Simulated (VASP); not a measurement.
# TiO2 (C2/m) in VASP: single point with PBE

Aim: the single point of TiO2 with PBE.

Program: VASP 6.6.1. These are calculated values, not measurements. Logs are shortened: lines on timing, memory, paths and dates and some standing lists are left out, and cuts for length are marked.

### Step 1. The cell of the first run

The structure is monoclinic, space group C2/m (No. 12). Conventional cell: a = 6.401 Å, b = 6.594 Å, c = 2.960 Å, α = 90.00°, β = 92.45°, γ = 90.00°. Within 2.6 Å of Ti (site symmetry 2/m) lie 6 O at 1.96 Å. Ti (site symmetry 2/m) has 6 O at 1.89 to 2.02 Å within 2.5 Å. O (site symmetry m) has 3 Ti at 1.89 to 1.97 Å and 1 O at 2.48 Å within 2.5 Å. Within 2.6 Å of O (site symmetry 2) lie 3 Ti at 1.96 to 2.02 Å and 1 O at 2.56 Å.

### Step 2. Single point, PBE (equal xy, yz and zx shear strains of -3 %)

The input, INCAR:

```
ALGO = Normal
EDIFF = 1E-6
ENCUT = 520
GGA = PE
ISIF = 2
ISMEAR = -1
LASPH = True
LCHARG = True
LELF = True
LREAL = False
LVHAR = True
LWAVE = False
NBANDS = 33
NELM = 100
PREC = Accurate
SIGMA = 0.05
```

The input, KPOINTS:

```
k-points
0
Gamma
  7 7 10
```

The input, POSCAR:

```
TiO2
1.0
    4.5940000000     -0.0689100000     -0.0689100000
   -0.0689100000      4.5940000000     -0.0689100000
   -0.0443850000     -0.0443850000      2.9590000000
Ti O
2 4
Direct
    0.0000000000      0.0000000000      0.0000000000
    0.5000000000      0.5000000000      0.5000000000
    0.3060000000      0.3060000000      0.0000000000
    0.1940000000      0.8060000000      0.5000000000
    0.6940000000      0.6940000000      0.0000000000
    0.8060000000      0.1940000000      0.5000000000
```

Potentials or basis: VASP PAW PBE potentials, release 64 (Ti_sv, O).

Run with:

```sh
$ cat potpaw_PBE.64/Ti_sv/POTCAR potpaw_PBE.64/O/POTCAR > POTCAR
$ mpirun -np 1 vasp_std > vasp.out
```

OUTCAR:

```text
EDIFF = 1E-6
   ENCUT = 520
   GGA = PE
   ISIF = 2
   ISMEAR = -1
   LASPH = True
   LREAL = False
   NELM = 100
   PREC = Accurate

 ion  position               nearest neighbor table
   1  0.000  0.000  0.000-   4 1.96   6 1.96   4 1.96   6 1.96   5 1.96   3 1.96
   2  0.500  0.500  0.500-   5 1.89   3 1.89   3 1.97   5 1.97   4 2.02   6 2.02
   3  0.306  0.306  0.000-   2 1.89   1 1.96   2 1.97
   4  0.194  0.806  0.500-   1 1.96   1 1.96   2 2.02
   5  0.694  0.694  0.000-   2 1.89   1 1.96   2 1.97
   6  0.806  0.194  0.500-   1 1.96   1 1.96   2 2.02

  LATTYP: Found a base centered monoclinic cell.
 ALAT       =     8.5306711997
 B/A-ratio  =     0.7730166136
 C/A-ratio  =     0.3469440599
 COS(beta)  =    -0.6618260277

  Lattice vectors:

 A1 = (  -4.5496150000,   0.1132950000,  -2.8900900000)
 A2 = (   0.1132950000,  -4.5496150000,  -2.8900900000)
 A3 = (  -0.0443850000,  -0.0443850000,   2.9590000000)

Analysis of symmetry for initial positions (statically):
=====================================================================
 Subroutine PRICEL returns:
 Original cell was already a primitive cell.

 Routine SETGRP: Setting up the symmetry group for a
 base centered monoclinic supercell.

 Subroutine GETGRP returns: Found  4 space group operations
 (whereof  4 operations were pure point group operations)
 out of a pool of  4 trial point group operations.

The static configuration has the point symmetry C_2h.

Analysis of symmetry for dynamics (positions and initial velocities):
=====================================================================
 Subroutine PRICEL returns:
 Original cell was already a primitive cell.

 Routine SETGRP: Setting up the symmetry group for a
 base centered monoclinic supercell.

 Subroutine GETGRP returns: Found  4 space group operations
 (whereof  4 operations were pure point group operations)
 out of a pool of  4 trial point group operations.

The dynamic configuration has the point symmetry C_2h.

 Subroutine INISYM returns: Found  4 space group operations
 (whereof  4 operations are pure point group operations),
 and found     1 'primitive' translations

----------------------------------------------------------------------------------------

                                     Primitive cell

  volume of cell :      62.4066

  direct lattice vectors                    reciprocal lattice vectors
     4.594000000 -0.068910000 -0.068910000     0.217774720  0.003316366  0.003316366
    -0.068910000  4.594000000 -0.068910000     0.003316366  0.217774720  0.003316366
    -0.044385000 -0.044385000  2.959000000     0.005148830  0.005148830  0.338106476

  length of vectors
     4.595033534  4.595033534  2.959665700     0.217825217  0.217825217  0.338184875

  position of ions in fractional coordinates (direct lattice)
     0.000000000  0.000000000  0.000000000
     0.500000000  0.500000000  0.500000000
     0.306000000  0.306000000  0.000000000
     0.194000000  0.806000000  0.500000000
     0.694000000  0.694000000  0.000000000
     0.806000000  0.194000000  0.500000000

  ion indices of the primitive-cell ions
   primitive index   ion index
                 1           1
                 2           2
                 3           3
                 4           4
                 5           5
                 6           6

----------------------------------------------------------------------------------------

 KPOINTS: k-points

Automatic generation of k-mesh.
 Grid dimensions read from file:
 generate k-points for:    7    7   10

 Generating k-lattice:

  Cartesian coordinates                     Fractional coordinates (reciprocal lattice)
     0.031110674  0.000473767  0.000473767     0.142857143 -0.000000000  0.000000000
     0.000473767  0.031110674  0.000473767    -0.000000000  0.142857143  0.000000000
     0.000514883  0.000514883  0.033810648     0.000000000  0.000000000  0.100000000

  Length of vectors
     0.031117888  0.031117888  0.033818488

  Shift w.r.t. Gamma in fractional coordinates (k-lattice)
     0.000000000  0.000000000  0.000000000

 Subroutine IBZKPT returns following result:
 ===========================================

 Found    144 irreducible k-points:

 Following reciprocal coordinates:
            Coordinates               Weight
  0.000000  0.000000  0.000000      1.000000
  0.142857 -0.000000  0.000000      4.000000
  0.285714 -0.000000 -0.000000      4.000000
  0.428571  0.000000  0.000000      4.000000
  0.142857  0.142857  0.000000      2.000000
  0.285714  0.142857  0.000000      4.000000
[... 16 lines left out ...]
 -0.142857 -0.000000  0.100000      4.000000
  0.142857  0.142857  0.100000      2.000000
 [... further k-points ...]
   k-points           NKPTS =    144   k-points in BZ     NKDIM =    144   number of bands    NBANDS=     33
   number of dos      NEDOS =    301   number of ions     NIONS =      6
   total plane-waves  NPLWV =  31104
   dimension x,y,z NGX =    36 NGY =   36 NGZ =   24
   dimension x,y,z NGXF=    72 NGYF=   72 NGZF=   48
   ions per type =               2   4
   NGX,Y,Z   is equivalent  to a cutoff of  13.02, 13.02, 13.48 a.u.
   NGXF,Y,Z  is equivalent  to a cutoff of  26.05, 26.05, 26.96 a.u.
 SYSTEM =  unknown system
   PREC   = accura    normal or accurate (medium, high low for compatibility)
   ISTART =      0    job   : 0-new  1-cont  2-samecut
   ICHARG =      2    charge: 1-file 2-atom 10-const
   ISPIN  =      1    spin polarized calculation?
   LNONCOLLINEAR =      F non collinear calculations
   LSORBIT =      F    spin-orbit coupling
   LASPH  =      T    aspherical Exc in radial PAW
   ENCUT  =  520.0 eV  38.22 Ry    6.18 a.u.   8.54  8.54  5.50*2*pi/ulx,y,z
   NELM   =    100;   NELMIN=  2; NELMDL= -5     # of ELM steps
   EDIFF  = 0.1E-05   stopping-criterion for ELM
   LREAL  =      F    real-space projection
   EDIFFG = 0.1E-04   stopping-criterion for IOM
   NSW    =      0    number of steps for IOM
   IBRION =     -1    ionic relax: 0-MD 1-quasi-New 2-CG
   NFREE  =      0    steps in history (QN), initial steepest desc. (CG)
   ISIF   =      2    stress and relaxation
   ISYM   =      2    0-nonsym 1-usesym 2-fastsym
   POTIM  = 0.5000    time-step for ionic-motion
   TEBEG  =    0.0;   TEEND  =   0.0 temperature during run
   PSTRESS=    0.0 pullay stress
   NELECT =      48.0000    total number of electrons
   NUPDOWN=      -1.0000    fix difference up-down
   EMIN   =  10.00;   EMAX   =-10.00  energy-range for DOS
   EFERMI =   0.00;   METHOD = LEGACY
   ISMEAR =    -1;   SIGMA  =   0.05  broadening in eV -4-tet -1-fermi 0-gaus
   EFERMI_NEDOS =   21; number of points for ismear=-14 and -15
   IALGO  =     38    algorithm
   IMIX   =      4    mixing-type and parameters
     AMIX     =   0.40;   BMIX     =  1.00
     AMIX_MAG =   1.60;   BMIX_MAG =  1.00
  volume/ion in A,a.u.               =      10.40        70.19
  Fermi-wavevector in a.u.,A,eV,Ry     =   1.499955  2.834505 30.611285  2.249866
  Thomas-Fermi vector in A             =   2.611518
   LORBIT       =      0    0 simple, 1 ext, 2 COOP (PROOUT), +10 PAW based schemes
   GGA     = PE    functional components
   LHFCALC =     F    Hartree Fock is set to
   AEXX    =    0.0000 exact exchange contribution
   IVDW    =     0    specifies the selected vdW correction
   LEPSILON=     F    determine dielectric tensor
   LRPA    =     F    only Hartree local field effects (RPA)
 non-spin polarized calculation
  energy-cutoff  :      520.00
  volume of cell :       62.41
 maximum number of plane-waves:      1702
 NGX is ok and might be reduce to    36

 number of electron      48.0000015 magnetization

 Free energy of the ion-electron system (eV)
  ---------------------------------------------------
  ext. energy  EPLUGINS =         0.00000000
  ---------------------------------------------------
  free energy    TOTEN  =       -53.54268474 eV

  energy without entropy =      -53.54268474  energy(sigma->0) =      -53.54268474

 E-fermi :   5.7638     XC(G=0): -11.4108

 val. band max:        4.8316555374   @ k =   0.0000   0.0000   0.0000
 cond. band min:       6.7444750197   @ k =   0.0000   0.0000   0.0000
 fundamental gap:      1.9128194822
 Fermi energy:         5.7638049073

 k-point     1 :       0.0000    0.0000    0.0000
  band No.  band energies     occupation
      1     -52.0954      2.00000
      2     -51.9895      2.00000
      3     -28.4306      2.00000
      4     -28.3182      2.00000
      5     -28.2018      2.00000
      6     -28.1866      2.00000
[... 25 lines left out ...]
     32      11.4178      0.00000
     33      11.6323      0.00000

 k-point     2 :       0.1429   -0.0000    0.0000
  band No.  band energies     occupation
      1     -52.0953      2.00000
      2     -51.9896      2.00000
      3     -28.4241      2.00000
      4     -28.3122      2.00000
      5     -28.2023      2.00000
      6     -28.1931      2.00000
[... 25 lines left out ...]
     32      11.3631      0.00000
     33      11.5666      0.00000

 k-point     3 :       0.2857   -0.0000   -0.0000
  band No.  band energies     occupation
      1     -52.0950      2.00000
      2     -51.9899      2.00000
      3     -28.4079      2.00000
      4     -28.2956      2.00000
      5     -28.2144      2.00000
      6     -28.2092      2.00000
[... 25 lines left out ...]
     32      11.2340      0.00000
     33      11.4062      0.00000

 k-point     4 :       0.4286    0.0000    0.0000
  band No.  band energies     occupation
      1     -52.0947      2.00000
      2     -51.9901      2.00000
      3     -28.3923      2.00000
      4     -28.2734      2.00000
      5     -28.2338      2.00000
      6     -28.2299      2.00000
[... 673 lines left out ...]
     32      11.0001      0.00000
     33      11.1387      0.00000

 k-point    23 :      -0.1429   -0.0000    0.1000
  band No.  band energies     occupation
      1     -52.0913      2.00000
      2     -51.9859      2.00000
      3     -28.4151      2.00000
      4     -28.3040      2.00000
      5     -28.2475      2.00000
      6     -28.1892      2.00000
[... 25 lines left out ...]
     32      11.1796      0.00000
     33      11.3508      0.00000

 k-point    24 :       0.1429    0.1429    0.1000
  band No.  band energies     occupation
      1     -52.0911      2.00000
      2     -51.9861      2.00000
      3     -28.3925      2.00000
      4     -28.3124      2.00000
      5     -28.2525      2.00000
      6     -28.2091      2.00000
[... 25 lines left out ...]
     32      11.1969      0.00000
     33      11.2686      0.00000

 [... further k-points ...]

------------------------ aborting loop because EDIFF is reached ----------------------------------------

  FORCE on cell =-STRESS in cart. coord.  units (eV):
  Direction    XX          YY          ZZ          XY          YZ          ZX
  --------------------------------------------------------------------------------------
  -------------------------------------------------------------------------------------
  Total        2.6890034      2.6890034      2.5618249      2.7517519      1.8256769      1.8256776
  in kB       69.0352917     69.0352917     65.7702144     70.6462469     46.8709486     46.8709671
  external PRESSURE =      67.9469326 kB  Pullay stress =       0.0000000 kB

 VOLUME and BASIS-vectors are now :
 -----------------------------------------------------------------------------
  energy-cutoff  :      520.00
  volume of cell :       62.41
      direct lattice vectors                 reciprocal lattice vectors
     4.594000000 -0.068910000 -0.068910000     0.217774720  0.003316366  0.003316366
    -0.068910000  4.594000000 -0.068910000     0.003316366  0.217774720  0.003316366
    -0.044385000 -0.044385000  2.959000000     0.005148830  0.005148830  0.338106476

 POSITION                                       TOTAL-FORCE (eV/Angst)
 -----------------------------------------------------------------------------------
      0.00000      0.00000      0.00000        -0.000000      0.000000     -0.000000
      2.24035      2.24035      1.41059         0.000000      0.000000     -0.000000
      1.38468      1.38468     -0.04217        -0.196662     -0.196662     -0.408201
      0.81350      3.66720      1.41059         0.201126     -0.201126      0.000000
      3.14041      3.14041     -0.09565         0.196662      0.196662      0.408201
      3.66720      0.81350      1.41059        -0.201126      0.201126      0.000000
 -----------------------------------------------------------------------------------
    total drift:                               -0.000000      0.000000      0.000000

  FREE ENERGIE OF THE ION-ELECTRON SYSTEM (eV)
  ---------------------------------------------------
  free  energy   TOTEN  =       -53.5426847426 eV

  energy  without entropy=      -53.5426847422  energy(sigma->0) =      -53.54268474
```

Run time: 6.2 min. Hardware: 1 thread of AMD EPYC 7R43 (Zen 3), shared host; peak memory 0.3 GiB.

What came out:

```
Free energy            : -53.5427 eV
Pressure               : 6.8 GPa
Largest force          : 0.494 eV/Å
Band gap on the k mesh : 1.91 eV
```

Forces in eV/Å, atoms in the order of the input:
```
Ti   0.000  0.000  0.000
Ti   0.000  0.000  0.000
O   -0.197 -0.197 -0.408
O    0.201 -0.201  0.000
O    0.197  0.197  0.408
O   -0.201  0.201  0.000
```

Caveat: the cell differs from its parent crystal (equal xy, yz and zx shear strains of -3 %); the cell stands under pressure. A k mesh can miss the band edges.
